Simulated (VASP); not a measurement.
## Na: single point with PBE

Na:

```
CELL_PARAMETERS angstrom
-2.13868 2.11750 2.11750
2.11750 -2.13868 2.11750
2.11750 2.11750 -2.13868
ATOMIC_POSITIONS crystal
Na 0.00000 0.00000 0.00000
```

This cell differs from its parent crystal: equal xy, yz and zx shear strains of -1 %.

| Item | Value |
| --- | --- |
| Program | VASP 6.6.1 |
| Task | single point |
| Functional | PBE |
| Potentials or basis | VASP PAW PBE potentials, release 64 (Na_pv) |
| Cutoff | 520 eV |
| k mesh | 12 × 12 × 12 |
| Occupations | fermi-dirac, width 0.05 eV |
| Spin | no spin polarisation |

| Property | Result |
| --- | --- |
| Pressure | -0.2 GPa |
| Band gap on the k mesh | zero (an odd number of electrons rules out a gap without spin polarisation) |

Levels at points of the mesh, in eV from the Fermi level:
| k point | band 1 | band 2 | band 3 | band 4 | band 5 | band 6 | band 7 |
| --- | --- | --- | --- | --- | --- | --- | --- |
| (0.00, 0.00, 0.00) | -24.89 | -24.89 | -24.89 | -3.19 | 11.56 | 11.61 | 11.61 |
| (0.50, 0.00, 0.00) | -24.92 | -24.90 | -24.89 | 0.82 | 1.27 | 8.12 | 8.98 |
| (0.50, 0.50, 0.00) | -24.92 | -24.90 | -24.89 | 0.75 | 1.18 | 8.16 | 8.96 |
| (0.50, 0.50, 0.50) | -24.91 | -24.91 | -24.91 | 4.52 | 4.52 | 4.83 | 4.86 |

Wall time 32 s on 1 thread of Intel(R) Xeon(R) Platinum 8488C (Sapphire Rapids) (shared host), peak memory 0.19 GiB.

Caveat: the cell differs from its parent crystal (equal xy, yz and zx shear strains of -1 %).
